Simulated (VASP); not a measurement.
# MgH2 (P-3m1) in VASP: relaxation of cell and atoms with PBE

Aim: the relaxation of cell and atoms of MgH2 with PBE.

Everything below comes from runs of VASP 6.6.1. Logs are shortened: lines on timing, memory, paths and dates and some standing lists are left out, and cuts for length are marked.

## 1. The cell of the first run

Symmetry: P-3m1, No. 164, trigonal system. Conventional cell: a = 3.014 Å, b = 3.014 Å, c = 4.607 Å, α = 90.00°, β = 90.00°, γ = 120.00°. Mg (site symmetry -3m) has 6 H at 1.97 Å within 2.6 Å. Within 2.6 Å of H (site symmetry 3m) lie 3 Mg at 1.97 Å and 3 H at 2.55 Å.

The cell was generated, and may not be a known phase.

## 2. Relaxation of cell and atoms, PBE

Contents of INCAR:

```
SYSTEM = MgH2
PREC = Accurate
ENCUT = 840
EDIFF = 1E-7
ISMEAR = 0
SIGMA = 0.02
LREAL = .FALSE.
LASPH = .TRUE.
NELM = 120
ALGO = Normal
ISIF = 3
LWAVE = .FALSE.
LCHARG = .FALSE.
GGA = PE
IBRION = 2
NSW = 100
EDIFFG = -0.01
GGA_COMPAT = .FALSE.
NELMIN = 4
```

Contents of KPOINTS:

```
Automatic mesh
0
G
  12 12 6
  0 0 0
```

Contents of POSCAR:

```
MgH2
1.0
    3.0137309686      0.0000000000      0.0000000000
   -1.5068654843      2.6099675790      0.0000000000
    0.0000000000      0.0000000000      4.6069080180
Mg H
1 2
Direct
    0.0000000000      0.0000000000      0.0000000000
    0.6666666667      0.3333333333      0.7982205417
    0.3333333333      0.6666666667      0.2017794583
```

Potentials or basis: VASP PAW PBE potentials, release 64 (Mg_sv, H).

Started as:

```console
$ cat potpaw_PBE.64/Mg_sv/POTCAR potpaw_PBE.64/H/POTCAR > POTCAR
$ mpirun -np 1 vasp_std > vasp.out
```

OUTCAR:

```text
SYSTEM = MgH2
   PREC = Accurate
   ENCUT = 840
   EDIFF = 1E-7
   ISMEAR = 0
   LREAL = .FALSE.
   LASPH = .TRUE.
   NELM = 120
   ISIF = 3
   GGA = PE
   IBRION = 2
   NSW = 100
   EDIFFG = -0.01
   NELMIN = 4

 ion  position               nearest neighbor table
   1  0.000  0.000  0.000-
   2  0.667  0.333  0.798-
   3  0.333  0.667  0.202-

  LATTYP: Found a hexagonal cell.
 ALAT       =     3.0137309686
 C/A-ratio  =     1.5286394393

  Lattice vectors:

 A1 = (   3.0137309686,   0.0000000000,   0.0000000000)
 A2 = (  -1.5068654843,   2.6099675790,   0.0000000000)
 A3 = (   0.0000000000,   0.0000000000,   4.6069080180)

Analysis of symmetry for initial positions (statically):
=====================================================================
 Subroutine PRICEL returns:
 Original cell was already a primitive cell.

 Routine SETGRP: Setting up the symmetry group for a
 hexagonal supercell.

 Subroutine GETGRP returns: Found 12 space group operations
 (whereof 12 operations were pure point group operations)
 out of a pool of 24 trial point group operations.

The static configuration has the point symmetry D_3d.

Analysis of symmetry for dynamics (positions and initial velocities):
=====================================================================
 Subroutine PRICEL returns:
 Original cell was already a primitive cell.

 Routine SETGRP: Setting up the symmetry group for a
 hexagonal supercell.

 Subroutine GETGRP returns: Found 12 space group operations
 (whereof 12 operations were pure point group operations)
 out of a pool of 24 trial point group operations.

The dynamic configuration has the point symmetry D_3d.

 Subroutine INISYM returns: Found 12 space group operations
 (whereof 12 operations are pure point group operations),
 and found     1 'primitive' translations

----------------------------------------------------------------------------------------

                                     Primitive cell

  volume of cell :      36.2367

  direct lattice vectors                    reciprocal lattice vectors
     3.013730969  0.000000000  0.000000000     0.331814621  0.191573261  0.000000000
    -1.506865484  2.609967579  0.000000000     0.000000000  0.383146522  0.000000000
     0.000000000  0.000000000  4.606908018     0.000000000  0.000000000  0.217065328

  length of vectors
     3.013730969  3.013730969  4.606908018     0.383146522  0.383146522  0.217065328

  position of ions in fractional coordinates (direct lattice)
     0.000000000  0.000000000  0.000000000
     0.666666667  0.333333333  0.798220542
     0.333333333  0.666666667  0.201779458

  ion indices of the primitive-cell ions
   primitive index   ion index
                 1           1
                 2           2
                 3           3

----------------------------------------------------------------------------------------

 KPOINTS: Automatic mesh

Automatic generation of k-mesh.
 Grid dimensions read from file:
 generate k-points for:   12   12    6

 Generating k-lattice:

  Cartesian coordinates                     Fractional coordinates (reciprocal lattice)
     0.027651218  0.015964438  0.000000000     0.083333333  0.000000000  0.000000000
     0.000000000  0.031928877  0.000000000     0.000000000  0.083333333  0.000000000
     0.000000000  0.000000000  0.036177555     0.000000000  0.000000000  0.166666667

  Length of vectors
     0.031928877  0.031928877  0.036177555

  Shift w.r.t. Gamma in fractional coordinates (k-lattice)
     0.000000000  0.000000000  0.000000000

 Subroutine IBZKPT returns following result:
 ===========================================

 Found    100 irreducible k-points:

 Following reciprocal coordinates:
            Coordinates               Weight
  0.000000  0.000000  0.000000      1.000000
  0.083333 -0.000000  0.000000      6.000000
  0.166667 -0.000000  0.000000      6.000000
  0.250000 -0.000000  0.000000      6.000000
  0.333333 -0.000000  0.000000      6.000000
  0.416667 -0.000000  0.000000      6.000000
[... 16 lines left out ...]
  0.166667 -0.000000  0.166667      6.000000
  0.000000  0.166667  0.166667      6.000000
 [... further k-points ...]
   k-points           NKPTS =    100   k-points in BZ     NKDIM =    100   number of bands    NBANDS=     10
   number of dos      NEDOS =    301   number of ions     NIONS =      3
   total plane-waves  NPLWV =  37632
   dimension x,y,z NGX =    28 NGY =   28 NGZ =   48
   dimension x,y,z NGXF=    56 NGYF=   56 NGZF=   96
   ions per type =               1   2
   NGX,Y,Z   is equivalent  to a cutoff of  15.45, 15.45, 17.32 a.u.
   NGXF,Y,Z  is equivalent  to a cutoff of  30.89, 30.89, 34.64 a.u.
 SYSTEM =  MgH2
   PREC   = accura    normal or accurate (medium, high low for compatibility)
   ISTART =      0    job   : 0-new  1-cont  2-samecut
   ICHARG =      2    charge: 1-file 2-atom 10-const
   ISPIN  =      1    spin polarized calculation?
   LNONCOLLINEAR =      F non collinear calculations
   LSORBIT =      F    spin-orbit coupling
   LASPH  =      T    aspherical Exc in radial PAW
   ENCUT  =  840.0 eV  61.74 Ry    7.86 a.u.   7.12  7.12 10.89*2*pi/ulx,y,z
   NELM   =    120;   NELMIN=  4; NELMDL= -5     # of ELM steps
   EDIFF  = 0.1E-06   stopping-criterion for ELM
   LREAL  =      F    real-space projection
   EDIFFG = -.1E-01   stopping-criterion for IOM
   NSW    =    100    number of steps for IOM
   IBRION =      2    ionic relax: 0-MD 1-quasi-New 2-CG
   NFREE  =      1    steps in history (QN), initial steepest desc. (CG)
   ISIF   =      3    stress and relaxation
   ISYM   =      2    0-nonsym 1-usesym 2-fastsym
   POTIM  = 0.5000    time-step for ionic-motion
   TEBEG  =    0.0;   TEEND  =   0.0 temperature during run
   PSTRESS=    0.0 pullay stress
   NELECT =      12.0000    total number of electrons
   NUPDOWN=      -1.0000    fix difference up-down
   EMIN   =  10.00;   EMAX   =-10.00  energy-range for DOS
   EFERMI =   0.00;   METHOD = LEGACY
   ISMEAR =     0;   SIGMA  =   0.02  broadening in eV -4-tet -1-fermi 0-gaus
   EFERMI_NEDOS =   21; number of points for ismear=-14 and -15
   IALGO  =     38    algorithm
   IMIX   =      4    mixing-type and parameters
     AMIX     =   0.40;   BMIX     =  1.00
     AMIX_MAG =   1.60;   BMIX_MAG =  1.00
  volume/ion in A,a.u.               =      12.08        81.51
  Fermi-wavevector in a.u.,A,eV,Ry     =   1.132623  2.140348 17.454041  1.282836
  Thomas-Fermi vector in A             =   2.269325
   LORBIT       =      0    0 simple, 1 ext, 2 COOP (PROOUT), +10 PAW based schemes
   GGA     = PE    functional components
   LHFCALC =     F    Hartree Fock is set to
   AEXX    =    0.0000 exact exchange contribution
   IVDW    =     0    specifies the selected vdW correction
   LEPSILON=     F    determine dielectric tensor
   LRPA    =     F    only Hartree local field effects (RPA)
 conjugate gradient relaxation of ions
 non-spin polarized calculation
 Gauss-broadening in eV      SIGMA  =   0.02
  energy-cutoff  :      840.00
  volume of cell :       36.24
 maximum number of plane-waves:      2037
   NGX = 15   NGY = 15   NGZ = 21

--------------------------------------- Ionic step        1  -------------------------------------------

 number of electron      11.9999994 magnetization

 Free energy of the ion-electron system (eV)
  ---------------------------------------------------
  ext. energy  EPLUGINS =         0.00000000
  ---------------------------------------------------
  free energy    TOTEN  =        -8.64592624 eV

  energy without entropy =       -8.64592624  energy(sigma->0) =       -8.64592624

------------------------ aborting loop because EDIFF is reached ----------------------------------------

  FORCE on cell =-STRESS in cart. coord.  units (eV):
  Direction    XX          YY          ZZ          XY          YZ          ZX
  --------------------------------------------------------------------------------------
  -------------------------------------------------------------------------------------
  Total        0.0388065      0.0388065      0.0878784     -0.0000000      0.0000000     -0.0000000
  in kB        1.7157970      1.7157970      3.8854698     -0.0000000      0.0000000     -0.0000000
  external PRESSURE =       2.4390213 kB  Pullay stress =       0.0000000 kB
[... 92 lines left out ...]
  FREE ENERGIE OF THE ION-ELECTRON SYSTEM (eV)
  ---------------------------------------------------
  free  energy   TOTEN  =        -8.6461501606 eV

  energy  without entropy=       -8.6461501606  energy(sigma->0) =       -8.64615016

[... ionic steps 4 to 11 ...]

--------------------------------------- Ionic step       12  -------------------------------------------

 number of electron      11.9999991 magnetization

------------------------ aborting loop because EDIFF is reached ----------------------------------------

  FORCE on cell =-STRESS in cart. coord.  units (eV):
  Direction    XX          YY          ZZ          XY          YZ          ZX
  --------------------------------------------------------------------------------------
  -------------------------------------------------------------------------------------
  Total       -0.0257563     -0.0257563     -0.0243093     -0.0000000      0.0000000     -0.0000000
  in kB       -1.0954744     -1.0954744     -1.0339326     -0.0000000      0.0000000     -0.0000000
  external PRESSURE =      -1.0749605 kB  Pullay stress =       0.0000000 kB
[... 59 lines left out ...]
  energy  without entropy=       -8.6469166309  energy(sigma->0) =       -8.64691663

--------------------------------------- Ionic step       14  -------------------------------------------

 number of electron      11.9999991 magnetization

 Free energy of the ion-electron system (eV)
  ---------------------------------------------------
  ext. energy  EPLUGINS =         0.00000000
  ---------------------------------------------------
  free energy    TOTEN  =        -8.64701338 eV

  energy without entropy =       -8.64701338  energy(sigma->0) =       -8.64701338

 E-fermi :  -1.7979     XC(G=0):  -7.5591

 val. band max:       -1.9457422400   @ k =   0.2500   0.1667   0.0000
 cond. band min:       2.4208279025   @ k =   0.4167  -0.0000   0.3333
 fundamental gap:      4.3665701425
 Fermi energy:        -1.7978820065

 k-point     1 :       0.0000    0.0000    0.0000
  band No.  band energies     occupation
      1     -75.3785      2.00000
      2     -42.1638      2.00000
      3     -42.0999      2.00000
      4     -42.0999      2.00000
      5      -7.7966      2.00000
      6      -2.8057      2.00000
      7       3.3398      0.00000
      8      10.8060      0.00000
      9      12.5497      0.00000
     10      13.0506      0.00000
[... 287 lines left out ...]
 k-point    24 :       0.0000    0.1667    0.1667
  band No.  band energies     occupation
      1     -75.3776      2.00000
      2     -42.1622      2.00000
      3     -42.1123      2.00000
      4     -42.1029      2.00000
      5      -7.1745      2.00000
      6      -2.7925      2.00000
      7       4.4989      0.00000
      8       7.4297      0.00000
      9       9.9097      0.00000
     10      11.6084      0.00000

 [... further k-points ...]
[... 5 lines left out ...]
  --------------------------------------------------------------------------------------
  -------------------------------------------------------------------------------------
  Total        0.0048398      0.0048398     -0.0042548     -0.0000000      0.0000000      0.0000000
  in kB        0.2059453      0.2059453     -0.1810544     -0.0000000      0.0000000      0.0000000
  external PRESSURE =       0.0769454 kB  Pullay stress =       0.0000000 kB
[... 18 lines left out ...]
  FREE ENERGIE OF THE ION-ELECTRON SYSTEM (eV)
  ---------------------------------------------------
  free  energy   TOTEN  =        -8.6470133758 eV

  energy  without entropy=       -8.6470133758  energy(sigma->0) =       -8.64701338

 reached required accuracy - stopping structural energy minimisation
```

Wall time 4 min (1 thread of Intel Xeon 6975P-C (Granite Rapids), shared host); peak memory 0.24 GiB.

Results:

- Free energy: -8.6470 eV
- Relaxed volume: 12.55 Å³/atom
- Relaxed cell: a = 3.015 Å, b = 3.015 Å, c = 4.782 Å, α = 90.00°, β = 90.00°, γ = 120.00°
- Space group after relaxing (to 0.1 Å): P-3m1 (No. 164)
- Energy gained by relaxing: 0.4 meV/atom
- Ionic steps: 14
- Pressure after relaxing: 0.0 GPa
- Band gap on the k mesh: 4.37 eV (least direct gap 4.84 eV)

Step by step:
```csv
step,energy change (eV),largest force (eV/Å),pressure (GPa),volume (Å³)
1,0.0000,0.0130,0.24,36.24
2,-0.0001,0.0030,0.12,36.33
3,-0.0002,0.0103,-0.03,36.46
4,-0.0003,0.0121,0.00,36.48
5,-0.0004,0.0177,0.08,36.55
6,-0.0004,0.0288,0.15,36.68
7,-0.0005,0.0219,0.09,36.60
8,-0.0005,0.0214,0.07,36.66
9,-0.0007,0.0197,0.04,36.84
10,-0.0010,0.0161,-0.02,37.20
11,-0.0010,0.0081,-0.13,37.93
12,-0.0011,0.0106,-0.11,37.67
13,-0.0010,0.0141,0.14,37.62
14,-0.0011,0.0019,0.01,37.65
```

Final structure:
```yaml
crystal:
  lattice:
    - [3.01520, 0.00000, 0.00000]
    - [-1.50760, 2.61124, 0.00000]
    - [0.00000, 0.00000, 4.78212]
  atoms:
    - { symbol: Mg, position: [0.00000, 0.00000, 0.00000] }
    - { symbol: H, position: [0.66667, 0.33333, 0.80470] }
    - { symbol: H, position: [0.33333, 0.66667, 0.19530] }
```

Levels at points of the mesh, in eV from the valence-band top:
| k point | band 3 | band 4 | band 5 | band 6 | band 7 | band 8 | band 9 | band 10 |
| --- | --- | --- | --- | --- | --- | --- | --- | --- |
| (0.00, 0.00, 0.00) | -40.15 | -40.15 | -5.85 | -0.86 | 5.29 | 12.75 | 14.50 | 15.00 |
| (0.50, 0.00, 0.00) | -40.20 | -40.17 | -2.15 | -0.74 | 4.94 | 7.17 | 10.22 | 10.50 |
| (0.00, 0.00, 0.50) | -40.15 | -40.15 | -5.50 | -2.09 | 9.02 | 10.64 | 14.90 | 14.95 |
| (0.50, 0.00, 0.50) | -40.20 | -40.17 | -1.94 | -0.73 | 4.43 | 5.39 | 11.58 | 12.00 |
